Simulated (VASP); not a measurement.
Write the native input for VASP 6.6.1 that does the following.

```
Task                   : single point
Functional             : r2SCAN
Dispersion             : D3(BJ)
Potentials or basis    : VASP PAW PBE potentials, release 64 (C, N, H)
Cutoff                 : 580 eV
k mesh                 : 1 × 1 × 1
Occupations            : fermi-dirac, width 0.05 eV
Spin                   : no spin polarisation
Dipole correction      : no
Further INCAR settings : LREAL = Auto; ALGO = Normal; EDIFF = 1e-06; NBANDS = 72
```

H3C2N:

```xyz
36
Lattice="8.0517 0.0000 0.0000 0.0000 8.0517 0.0000 0.0000 0.0000 8.0517" Properties=species:S:1:pos:R:3 pbc="T T T"
C     2.4847    2.1527    3.6700
C     3.2696    3.0645    4.5170
C     4.4627    6.9267    3.7642
C     5.3456    6.1529    3.0074
C     7.1136    2.4065    4.6568
C     6.6619    1.3259    5.4785
C     3.8291    6.4365    7.3643
C     3.7028    7.6150    8.2353
C     6.3289    3.4673   -0.1526
C     7.2124    2.8121    0.7231
C     1.2815    5.7327    2.3292
C     1.0825    5.6231    3.8708
N     4.0165    3.7995    5.0306
N     6.0670    5.6189    2.2868
N     6.3591    0.4681    6.2208
N     3.6565    8.4788    8.9933
N     7.8811    2.1996    1.4135
N     0.7345    5.4056    4.9817
H     1.6424    2.8114    3.3750
H     3.0527    1.7507    2.8713
H     2.2258    1.5176    4.4297
H     4.9701    7.3840    4.5841
H     3.7178    7.3350    3.0664
H     3.8782    6.2764    4.3762
H     7.9542    2.9247    5.0128
H     7.2161    2.0213    3.6149
H     6.1909    3.1142    4.6499
H     4.7346    6.6378    6.8113
H     4.1538    5.5258    7.8206
H     2.9730    6.6434    6.5427
H     6.9318    3.5263   -1.0336
H     5.3494    2.9474   -0.2051
H     6.1598    4.4100    0.3743
H     2.2572    5.3582    2.0353
H     0.5998    5.0799    1.8489
H     1.3561    6.7115    2.0317
```

These files were run (other wordings do the same):

POSCAR

```
H3C2N
1.0
    8.0517480000      0.0000000000      0.0000000000
    0.0000000000      8.0517480000      0.0000000000
    0.0000000000      0.0000000000      8.0517480000
C N H
12 6 18
Direct
    0.3085913767      0.2673580942      0.4558016470
    0.4060733148      0.3806005851      0.5609961961
    0.5542523189      0.8602728252      0.4675009700
    0.6639055271      0.7641694698      0.3735089573
    0.8834851761      0.2988791999      0.5783588855
    0.8273855565      0.1646723171      0.6804112598
    0.4755613315      0.7993916352      0.9146212723
    0.4598752966      0.9457573685      1.0227965406
    0.7860280774      0.4306269893     -0.0189524064
    0.8957558036      0.3492533547      0.0898065861
    0.1591579866      0.7119820441      0.2892788001
    0.1344428564      0.6983700931      0.4807403312
    0.4988357808      0.4718851112      0.6247835874
    0.7535009789      0.6978484672      0.2840128628
    0.7897788157      0.0581364444      0.7726024212
    0.4541249925      1.0530384210      1.1169375892
    0.9788060928      0.2731829163      0.1755519423
    0.0912224277      0.6713573251      0.6187103720
    0.2039805518      0.3491664170      0.4191636400
    0.3791350648      0.2174310473      0.3566057954
    0.2764368681      0.1884808119      0.5501538300
    0.6172696910      0.9170679460      0.5693297903
    0.4617382462      0.9109823109      0.3808365587
    0.4816593863      0.7795077541      0.5435093100
    0.9878848667      0.3632378957      0.6225728873
    0.8962153311      0.2510386565      0.4489584125
    0.7688889419      0.3867731578      0.5775019288
    0.5880213837      0.8243924176      0.8459405337
    0.5158879786      0.6862857606      0.9712921964
    0.3692365931      0.8250879188      0.8125813177
    0.8609062281      0.4379545907     -0.1283696410
    0.6643774743      0.3660571593     -0.0254727296
    0.7650264266      0.5477071563      0.0464868001
    0.2803366424      0.6654704047      0.2527774093
    0.0744931411      0.6309064814      0.2296271567
    0.1684230555      0.8335457096      0.2523303014
```

INCAR.step1

```
SYSTEM = H3C2N
  ALGO = Normal
  EDIFF = 1E-5
  ENCUT = 580
  GGA = PE
  GGA_COMPAT = .FALSE.
  ISMEAR = -1
  LASPH = .TRUE.
  LCHARG = .FALSE.
  LREAL = Auto
  LWAVE = .TRUE.
  NBANDS = 72
  NELM = 120
  PREC = Accurate
  SIGMA = 0.05
```

INCAR.step2

```
SYSTEM = H3C2N
  ALGO = Normal
  EDIFF = 1E-6
  ENCUT = 580
  GGA_COMPAT = .FALSE.
  ISIF = 2
  ISMEAR = -1
  ISTART = 1
  IVDW = 12
  LASPH = .TRUE.
  LCHARG = .FALSE.
  LMIXTAU = .TRUE.
  LREAL = Auto
  LWAVE = .FALSE.
  METAGGA = R2SCAN
  NBANDS = 72
  NELM = 120
  PREC = Accurate
  SIGMA = 0.05
  VDW_A1 = 0.49484001
  VDW_A2 = 5.73083694
  VDW_S6 = 1.0
  VDW_S8 = 0.78981345
```

KPOINTS

```
k-points
0
G
  1 1 1
  0 0 0
```

Potentials or basis: VASP PAW PBE potentials, release 64 (C, N, H).

Command:

```bash
$ cat potpaw_PBE.64/C/POTCAR potpaw_PBE.64/N/POTCAR potpaw_PBE.64/H/POTCAR > POTCAR
$ cp INCAR.step1 INCAR
$ mpirun -np 1 vasp_gam > vasp.out
$ cp INCAR.step2 INCAR
$ mpirun -np 1 vasp_gam > vasp.out
```

Results of the run:

The pressure is 0.4 GPa, the largest force is 4.130 eV/Å and the band gap on the k mesh is 6.69 eV. The dispersion energy per atom is -0.022 eV.

Caveat: the k points lie up to 0.78 Å⁻¹ apart; the PAW data sets were made with another functional, which shifts forces and pressure a little.

Wall time 4.5 min on 1 thread of Intel(R) Xeon(R) Processor (Emerald Rapids) (shared host), peak memory 0.62 GiB.
